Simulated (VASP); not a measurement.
# TePt in VASP: a series of runs, part 2 of 3

VASP 6.6.1. Earlier steps stand in the parts before.

## 3. Single point, PBEsol (shear of c along a, cell held: +2.0 %, then relaxed in part)

Input file INCAR:

```
SYSTEM = TePt
PREC = Accurate ; ENCUT = 520
EDIFF = 1E-6 ; ISMEAR = 0
SIGMA = 0.1 ; LREAL = .FALSE.
LASPH = .TRUE. ; NELM = 60
ALGO = Normal ; ISIF = 2
LWAVE = .FALSE. ; LCHARG = .FALSE.
GGA = PS ; NBANDS = 24
```

Input file KPOINTS:

```
regular mesh
0
G
  12 12 10
  0 0 0
```

Input file POSCAR:

```
TePt
1.0
    4.2231471745      0.0000000000      0.0000000000
   -2.1115735872      3.6573527370      0.0000000000
    0.1108329852      0.0000000000      5.5416492602
Te Pt
2 2
Direct
    0.3333333334      0.6666666667      0.2500000000
    0.6666666667      0.3333333333      0.7500000000
    0.0000000000      0.0000000000      0.0000000000
    0.0000000000      0.0000000000      0.5000000000
```

Potentials or basis: VASP PAW PBE potentials, release 64 (Te, Pt).

Command:

```sh
> cat potpaw_PBE.64/Te/POTCAR potpaw_PBE.64/Pt/POTCAR > POTCAR
> mpirun -np 1 vasp_std > vasp.out
```

OUTCAR:

```text
SYSTEM = TePt
   PREC = Accurate
   ENCUT = 520
   EDIFF = 1E-6
   ISMEAR = 0
   LREAL = .FALSE.
   LASPH = .TRUE.
   NELM = 60
   ISIF = 2
   GGA = PS

 ion  position               nearest neighbor table
   1  0.333  0.667  0.250-   3 2.78   4 2.78   4 2.80   3 2.80   4 2.83   3 2.83   2 3.66   2 3.66

   2  0.667  0.333  0.750-   4 2.78   3 2.78   3 2.80   4 2.80   3 2.83   4 2.83   1 3.66   1 3.66

   3  0.000  0.000  0.000-   4 2.77   4 2.77   1 2.78   2 2.78   2 2.80   1 2.80   2 2.83   1 2.83

   4  0.000  0.000  0.500-   3 2.77   3 2.77   2 2.78   1 2.78   1 2.80   2 2.80   1 2.83   2 2.83

  LATTYP: Found a base centered monoclinic cell.
 ALAT       =     4.2231471745
 B/A-ratio  =     1.7320508076
 C/A-ratio  =     1.3124708305
 COS(beta)  =    -0.0199960012

  Lattice vectors:

 A1 = (  -2.1115735872,   3.6573527370,   0.0000000000)
 A2 = (  -2.1115735873,  -3.6573527370,   0.0000000000)
 A3 = (   0.1108329852,   0.0000000000,   5.5416492602)

Analysis of symmetry for initial positions (statically):
=====================================================================
 Subroutine PRICEL returns:
 Original cell was already a primitive cell.

 Routine SETGRP: Setting up the symmetry group for a
 base centered monoclinic supercell.

 Subroutine GETGRP returns: Found  4 space group operations
 (whereof  2 operations were pure point group operations)
 out of a pool of  4 trial point group operations.

The static configuration has the point symmetry S_2 .
 The point group associated with its full space group is C_2h.

Analysis of symmetry for dynamics (positions and initial velocities):
=====================================================================
 Subroutine PRICEL returns:
 Original cell was already a primitive cell.

 Routine SETGRP: Setting up the symmetry group for a
 base centered monoclinic supercell.

 Subroutine GETGRP returns: Found  4 space group operations
 (whereof  2 operations were pure point group operations)
 out of a pool of  4 trial point group operations.

The dynamic configuration has the point symmetry S_2 .
 The point group associated with its full space group is C_2h.

 Subroutine INISYM returns: Found  4 space group operations
 (whereof  2 operations are pure point group operations),
 and found     1 'primitive' translations

----------------------------------------------------------------------------------------

                                     Primitive cell

  volume of cell :      85.5938

  direct lattice vectors                    reciprocal lattice vectors
     4.223147175  0.000000000  0.000000000     0.236790232  0.136710904 -0.004735805
    -2.111573587  3.657352737  0.000000000     0.000000000  0.273421809  0.000000000
     0.110832985  0.000000000  5.541649260     0.000000000  0.000000000  0.180451695

  length of vectors
     4.223147175  4.223147174  5.542757479     0.273462819  0.273421809  0.180451695

  position of ions in fractional coordinates (direct lattice)
     0.333333333  0.666666667  0.250000000
     0.666666667  0.333333333  0.750000000
     0.000000000  0.000000000  0.000000000
     0.000000000  0.000000000  0.500000000

  ion indices of the primitive-cell ions
   primitive index   ion index
                 1           1
                 2           2
                 3           3
                 4           4

----------------------------------------------------------------------------------------

 KPOINTS: regular mesh

Automatic generation of k-mesh.
 Grid dimensions read from file:
 generate k-points for:   12   12   10

 Generating k-lattice:

  Cartesian coordinates                     Fractional coordinates (reciprocal lattice)
     0.019732519  0.011392575 -0.000394650     0.083333333 -0.000000000  0.000000000
     0.000000000  0.022785151  0.000000000     0.000000000  0.083333333  0.000000000
     0.000000000  0.000000000  0.018045169     0.000000000  0.000000000  0.100000000

  Length of vectors
     0.022788568  0.022785151  0.018045169

  Shift w.r.t. Gamma in fractional coordinates (k-lattice)
     0.000000000  0.000000000  0.000000000

 Subroutine IBZKPT returns following result:
 ===========================================

 Found    398 irreducible k-points:

 Following reciprocal coordinates:
            Coordinates               Weight
  0.000000  0.000000  0.000000      1.000000
  0.083333  0.000000  0.000000      4.000000
  0.166667 -0.000000  0.000000      4.000000
  0.250000  0.000000  0.000000      4.000000
  0.333333  0.000000 -0.000000      4.000000
  0.416667  0.000000 -0.000000      4.000000
[... 16 lines left out ...]
  0.333333  0.166667 -0.000000      4.000000
  0.416667  0.166667 -0.000000      4.000000
 [... further k-points ...]
   k-points           NKPTS =    398   k-points in BZ     NKDIM =    398   number of bands    NBANDS=     24
   number of dos      NEDOS =    301   number of ions     NIONS =      4
   total plane-waves  NPLWV =  43008
   dimension x,y,z NGX =    32 NGY =   32 NGZ =   42
   dimension x,y,z NGXF=    64 NGYF=   64 NGZF=   84
   ions per type =               2   2
   NGX,Y,Z   is equivalent  to a cutoff of  12.60, 12.60, 12.60 a.u.
   NGXF,Y,Z  is equivalent  to a cutoff of  25.19, 25.19, 25.19 a.u.
 SYSTEM =  TePt
   PREC   = accura    normal or accurate (medium, high low for compatibility)
   ISTART =      0    job   : 0-new  1-cont  2-samecut
   ICHARG =      2    charge: 1-file 2-atom 10-const
   ISPIN  =      1    spin polarized calculation?
   LNONCOLLINEAR =      F non collinear calculations
   LSORBIT =      F    spin-orbit coupling
   LASPH  =      T    aspherical Exc in radial PAW
   ENCUT  =  520.0 eV  38.22 Ry    6.18 a.u.   7.85  7.85 10.31*2*pi/ulx,y,z
   NELM   =     60;   NELMIN=  2; NELMDL= -5     # of ELM steps
   EDIFF  = 0.1E-05   stopping-criterion for ELM
   LREAL  =      F    real-space projection
   EDIFFG = 0.1E-04   stopping-criterion for IOM
   NSW    =      0    number of steps for IOM
   IBRION =     -1    ionic relax: 0-MD 1-quasi-New 2-CG
   NFREE  =      0    steps in history (QN), initial steepest desc. (CG)
   ISIF   =      2    stress and relaxation
   ISYM   =      2    0-nonsym 1-usesym 2-fastsym
   POTIM  = 0.5000    time-step for ionic-motion
   TEBEG  =    0.0;   TEEND  =   0.0 temperature during run
   PSTRESS=    0.0 pullay stress
   NELECT =      32.0000    total number of electrons
   NUPDOWN=      -1.0000    fix difference up-down
   EMIN   =  10.00;   EMAX   =-10.00  energy-range for DOS
   EFERMI =   0.00;   METHOD = LEGACY
   ISMEAR =     0;   SIGMA  =   0.10  broadening in eV -4-tet -1-fermi 0-gaus
   EFERMI_NEDOS =   21; number of points for ismear=-14 and -15
   IALGO  =     38    algorithm
   IMIX   =      4    mixing-type and parameters
     AMIX     =   0.40;   BMIX     =  1.00
     AMIX_MAG =   1.60;   BMIX_MAG =  1.00
  volume/ion in A,a.u.               =      21.40       144.40
  Fermi-wavevector in a.u.,A,eV,Ry     =   1.179354  2.228656 18.924010  1.390875
  Thomas-Fermi vector in A             =   2.315666
   LORBIT       =      0    0 simple, 1 ext, 2 COOP (PROOUT), +10 PAW based schemes
   GGA     = PS    functional components
   LHFCALC =     F    Hartree Fock is set to
   AEXX    =    0.0000 exact exchange contribution
   IVDW    =     0    specifies the selected vdW correction
   LEPSILON=     F    determine dielectric tensor
   LRPA    =     F    only Hartree local field effects (RPA)
 non-spin polarized calculation
 Gauss-broadening in eV      SIGMA  =   0.10
  energy-cutoff  :      520.00
  volume of cell :       85.59
 maximum number of plane-waves:      2326
   NGX = 15   NGY = 15   NGZ = 21

 number of electron      32.0000003 magnetization

 Free energy of the ion-electron system (eV)
  ---------------------------------------------------
  ext. energy  EPLUGINS =         0.00000000
  ---------------------------------------------------
  free energy    TOTEN  =       -21.84636039 eV

  energy without entropy =      -21.83567602  energy(sigma->0) =      -21.84101820

 E-fermi :   9.5056     XC(G=0): -11.3733

 val. band max:        9.5039481742   @ k =  -0.1667   0.4167   0.3000
 cond. band min:       9.5068772963   @ k =   0.2500  -0.1667   0.3000
 fundamental gap:      0.0029291220
 Fermi energy:         9.5056024089

 k-point     1 :       0.0000    0.0000    0.0000
  band No.  band energies     occupation
      1      -4.5874      2.00000
      2      -1.8234      2.00000
      3       2.2427      2.00000
      4       3.3394      2.00000
      5       3.3426      2.00000
      6       3.9301      2.00000
[... 637 lines left out ...]
     23      16.7600      0.00000
     24      17.4552      0.00000

 [... further k-points ...]
[... 5 lines left out ...]
  --------------------------------------------------------------------------------------
  -------------------------------------------------------------------------------------
  Total        0.0107120     -0.0294739     -0.1253506     -0.0000000      0.0000000     -0.1673107
  in kB        0.2005116     -0.5517041     -2.3463616     -0.0000000      0.0000000     -3.1317869
  external PRESSURE =      -0.8991847 kB  Pullay stress =       0.0000000 kB

 VOLUME and BASIS-vectors are now :
 -----------------------------------------------------------------------------
  energy-cutoff  :      520.00
  volume of cell :       85.59
      direct lattice vectors                 reciprocal lattice vectors
     4.223147175  0.000000000  0.000000000     0.236790232  0.136710904 -0.004735805
    -2.111573587  3.657352737  0.000000000     0.000000000  0.273421809  0.000000000
     0.110832985  0.000000000  5.541649260     0.000000000  0.000000000  0.180451695

 POSITION                                       TOTAL-FORCE (eV/Angst)
 -----------------------------------------------------------------------------------
      0.02771      2.43824      1.38541        -0.000000     -0.004327      0.000000
      2.19470      1.21912      4.15624         0.000000      0.004327      0.000000
      0.00000      0.00000      0.00000        -0.000000      0.000000      0.000000
      0.05542      0.00000      2.77082        -0.000000      0.000000      0.000000
 -----------------------------------------------------------------------------------
    total drift:                               -0.000000     -0.000000     -0.000000

  FREE ENERGIE OF THE ION-ELECTRON SYSTEM (eV)
  ---------------------------------------------------
  free  energy   TOTEN  =       -21.8463603872 eV

  energy  without entropy=      -21.8356760201  energy(sigma->0) =      -21.84101820
```

stdout:

```text
POSCAR found type information on POSCAR TePt
 POSCAR found :  2 types and       4 ions
 scaLAPACK will be used
 -----------------------------------------------------------------------------
|                                                                             |
|                                                                             |
|     You enforced a specific xc type in the INCAR file but a different       |
|     I HOPE YOU KNOW WHAT YOU ARE DOING!                                     |
|                                                                             |
 -----------------------------------------------------------------------------

 LDA part: xc-table for (Slater+PW92), standard interpolation
 POSCAR, INCAR and KPOINTS ok, starting setup
 FFT: planning ... GRIDC
 FFT: planning ... GRID_SOFT
 FFT: planning ... GRID
 WAVECAR not read
 entering main loop
```

Wall time 16 min (1 thread of AMD EPYC 7R13, shared host); peak memory 0.74 GiB.

What came out:

```yaml
Free_energy: -21.8464 eV
Pressure: -0.1 GPa
Largest_force: 0.004 eV/Å
Band_gap_on_the_k_mesh: zero (band 16 reaches 10.39 eV, above the bottom of band 17 at 9.08 eV)
```

Forces in eV/Å, atoms in the order of the input:
```
Te   0.000 -0.004  0.000
Te   0.000  0.004  0.000
Pt   0.000  0.000  0.000
Pt   0.000  0.000  0.000
```

Levels at points of the mesh, in eV from the Fermi level:
| k point | band 14 | band 15 | band 16 | band 17 | band 18 | band 19 |
| --- | --- | --- | --- | --- | --- | --- |
| (0.00, 0.00, 0.00) | -1.66 | 0.23 | 0.62 | 1.58 | 1.63 | 2.20 |
| (0.50, 0.00, 0.00) | -2.07 | -1.90 | -1.60 | 1.38 | 2.53 | 3.41 |
| (0.00, 0.50, 0.00) | -2.07 | -1.90 | -1.61 | 1.38 | 2.52 | 3.38 |
| (0.00, 0.00, 0.50) | -2.59 | 0.88 | 0.88 | 1.07 | 1.07 | 3.97 |
| (0.50, 0.00, 0.50) | -2.93 | -0.47 | -0.44 | 0.41 | 0.42 | 2.50 |
| (0.00, 0.50, 0.50) | -2.93 | -0.46 | -0.46 | 0.42 | 0.42 | 2.58 |

Caveat: the cell differs from its parent crystal (shear of c along a, cell held: +2.0 %, then relaxed in part); the PAW data sets were made with another functional, which shifts forces and pressure a little; spin-orbit coupling is left out, which moves the levels of the heavy elements.

[end of part 2 of 3]
